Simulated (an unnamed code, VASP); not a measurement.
# Two plane-wave programs on Sc

Contents of POSCAR:

```
Sc
1.0
    0.0000000000      2.2364425000      2.2705000000
    2.3045575000      0.0000000000      2.2705000000
    2.3045575000      2.2364425000      0.0000000000
Sc
1
Direct
    0.0000000000      0.0000000000      0.0000000000
```

Contents of INCAR.step1:

```
PREC     = Accurate       # precision mode
ENCUT    = 520            # plane-wave cutoff, eV
ISMEAR   = 0              # smearing method
SIGMA    = 0.15           # smearing width, eV
LREAL    = F              # projectors in reciprocal space
LASPH    = T              # aspherical terms in the spheres
NELM     = 80             # most SCF steps
NBANDS   = 12             # bands
GGA      = PE             # functional
ALGO     = Normal         # electronic algorithm
EDIFF    = 1E-4           # SCF threshold, eV
LWAVE    = T              # write WAVECAR
LCHARG   = F              # write CHGCAR
```

INCAR.step2

```
PREC     = Accurate       # precision mode
ENCUT    = 520            # plane-wave cutoff, eV
EDIFF    = 1E-7           # SCF threshold, eV
ISMEAR   = 0              # smearing method
SIGMA    = 0.15           # smearing width, eV
LREAL    = F              # projectors in reciprocal space
LASPH    = T              # aspherical terms in the spheres
NELM     = 80             # most SCF steps
ALGO     = Normal         # electronic algorithm
ISIF     = 2              # what is computed and relaxed
LWAVE    = F              # write WAVECAR
LCHARG   = F              # write CHGCAR
METAGGA  = R2SCAN         # meta-GGA
LMIXTAU  = T            
NBANDS   = 12             # bands
ISTART   = 1
```

File KPOINTS:

```
regular mesh
0
Gamma
  18 18 18
```

Input for the unnamed code:

```yaml
crystal:
  lattice:
    - [0.0, 2.2364425, 2.2705]
    - [2.3045575, 0.0, 2.2705]
    - [2.3045575, 2.2364425, 0.0]
  atoms:
    - { symbol: Sc, position: [0.0, 0.0, 0.0] }
basis:
  ecutwfc: 500
kpoints:
  mp_grid: { grid: [18, 18, 18] }
hamiltonian:
  xc: r2scan
scf:
  occupations: { method: gaussian, width: 0.15 }
output:
  forces: true
  stress: true
  eigenvalues: true
```

Change from the starting cell: strain +0.0150 x Voigt [1, -1, 0, 0, 0, 0], atoms carried along.

Alike in both runs: task single point; functional r2SCAN; k mesh 18 × 18 × 18; occupations gaussian, width 0.15 eV; no spin polarisation.

|  | VASP | unnamed code |
| --- | --- | --- |
| version | VASP 6.6.1 | unnamed code |
| potentials or method | VASP PAW PBE potentials, release 64 (Sc_sv) | scalar-relativistic, plane waves, PAW |
| plane-wave cutoff (eV) | 520 | 500 |
| valence electrons in the cell | 11 | 11 |

|  | VASP | unnamed code | unnamed code less VASP |
| --- | --- | --- | --- |
| gap on the k mesh at the Fermi level (eV) | none | none | - |
| pressure (GPa) | 4.3 | 4.1 | -0.22 |
| traceless stress, the component that is largest in VASP (GPa) | -0.21 | -0.21 | +0.001 |

VASP's potentials were made for PBE, not for r2SCAN. A gap of «none» marks a metal or a gap that the smearing closes. With one functional, cell and mesh, what is left measures potentials, basis and numerics.

Run times:

|  | unnamed code | VASP |
| --- | --- | --- |
| wall time | 21 s | not given |
| run on | 1 thread | 1 core |
| processor | Arm Neoverse V1 | Intel Xeon 8259CL |
| launch command | `dft run input.yaml --threads 1 --pin off --max-ram 2560MiB --backend cpu --events-out ev --progress --plain --runs-dir out` | `mpirun -np 1 vasp_std > vasp.out` |

Each run was timed once on a shared host, so it is rough. A time includes anything else that the run computed. The unnamed code was a development build.
